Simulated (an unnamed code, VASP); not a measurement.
One calculation of Ga, two programs

```xyz
1
Lattice="0.0000 1.8358 1.8358 1.8358 0.0000 1.8358 1.8358 1.8358 0.0000" Properties=species:S:1:pos:R:3 pbc="T T T"
Ga    0.0000    0.0000    0.0000
```

Alike in both runs: task relaxation of cell and atoms; functional PBEsol; k mesh 10 × 10 × 10; occupations gaussian, width 0.1 eV; no spin polarisation.

|  | VASP | unnamed code |
| --- | --- | --- |
| version | VASP 6.6.1 | unnamed code |
| potentials or method | VASP PAW PBE potentials, release 64 (Ga_d), cutoff 500 eV | scalar-relativistic, plane waves, PAW |
| valence electrons in the cell | 13 | 13 |

```tsv
	VASP	unnamed code	unnamed code less VASP
gap on the k mesh at the Fermi level, each at its own relaxed structure (eV)	none	none	-
relaxed volume (Å³/atom)	17.75	17.70	-0.052
relaxed cell length with the largest relative difference (Å)	2.928	2.925	-0.0029
```

VASP's potentials were made for PBE, not for PBEsol. A gap of «none» marks a metal or a gap that the smearing closes.

Noted on VASP's run: the volume moved by over 15 %.

How long it took:

|  | VASP | unnamed code |
| --- | --- | --- |
| wall time | not given | 6.1 s |
| run on | 1 core | 1 thread |
| processor | Intel Xeon Platinum 8375C (Ice Lake) | Arm Neoverse V1 |
| launch command | `mpirun -np 1 vasp_std > vasp.out` | `dft run input.yaml --threads 1 --pin off --max-ram 2560MiB --backend cpu --events-out ev --progress --plain --runs-dir out` |

Each run was timed once on a host shared with other jobs, which can slow it. The unnamed code's time covers its whole relaxation, of 8 steps. The unnamed code was a development build. These times show the scale of the cost.
